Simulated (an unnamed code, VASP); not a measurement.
## Al2Ru in VASP and in the unnamed code

The input INCAR:

```
ALGO = Normal
EDIFF = 1E-6
ENCUT = 600
GGA = PS
GGA_COMPAT = F
ISIF = 2
ISMEAR = 0
LASPH = T
LCHARG = F
LREAL = F
LWAVE = F
NBANDS = 18
NELM = 120
PREC = Accurate
SIGMA = 0.1
```

Contents of KPOINTS:

```
k-points
0
Gamma
  1 1 1
```

Contents of POSCAR:

```
Al2Ru
1.0
   -1.5807629707      1.5969807111      4.2558240651
    1.5463810982     -1.5467208207      4.2245396220
    1.5614469953      1.5274048453     -4.2372475064
Al Ru
2 1
Direct
    0.6367552543      0.6869735162      0.0161113137
    0.3120922035      0.3647170365      0.0264437770
    0.0003896391     -0.0061878737      0.0201273540
```

Input for the unnamed code:

```yaml
crystal:
  lattice:
    - [-1.5807629707, 1.5969807111, 4.2558240651]
    - [1.5463810982, -1.5467208207, 4.224539622]
    - [1.5614469953, 1.5274048453, -4.2372475064]
  atoms:
    - { symbol: Al, position: [0.6367552543, 0.6869735162, 0.0161113137] }
    - { symbol: Al, position: [0.3120922035, 0.3647170365, 0.026443777] }
    - { symbol: Ru, position: [0.0003896391, -0.0061878737, 0.020127354] }
basis:
  ecutwfc: 420
kpoints:
  mp_grid: { grid: [1, 1, 1] }
hamiltonian:
  xc: pbesol
scf:
  occupations: { method: gaussian, width: 0.1 }
output:
  forces: true
  stress: true
  eigenvalues: true
```

Change from the starting cell: kmesh displaced: [1, 1, 1] Gamma-centred.

Alike in both runs: task single point; functional PBEsol; k mesh 1 × 1 × 1; occupations gaussian, width 0.1 eV; no spin polarisation.

```csv
,VASP,unnamed code
version,VASP 6.6.1,unnamed code
potentials or method,"VASP PAW PBE potentials, release 64 (Al, Ru_sv), cutoff 600 eV","scalar-relativistic, plane waves, PAW"
valence electrons in the cell,22,22
```

```csv
,VASP,unnamed code,unnamed code less VASP
gap on the k mesh at the Fermi level (eV),1.14,1.19,+0.044
least direct gap on the mesh (eV),1.14,1.19,+0.044
pressure (GPa),7.5,7.6,+0.08
"traceless stress, the component that is largest in VASP (GPa)",21.78,21.98,+0.205
rms of the force components (eV/Å),1.856,1.858,+0.0024
```

VASP's potentials were made for PBE, not for PBEsol. Atom by atom the forces differ by 0.005 eV/Å (rms over components).

The k mesh is coarse, so the values compare programs but aren't converged.

Cost of the runs:

- unnamed code: 0.42 s of wall time on 1 thread of an Intel Xeon 6975P-C (Granite Rapids), started by `dft run input.yaml --threads 1 --pin off --max-ram 2560MiB --backend cpu --events-out ev --progress --plain --runs-dir out`.

Each time is that of a single run on a shared host, so it is rough. A time includes anything else that the run computed. The unnamed code was a development build.
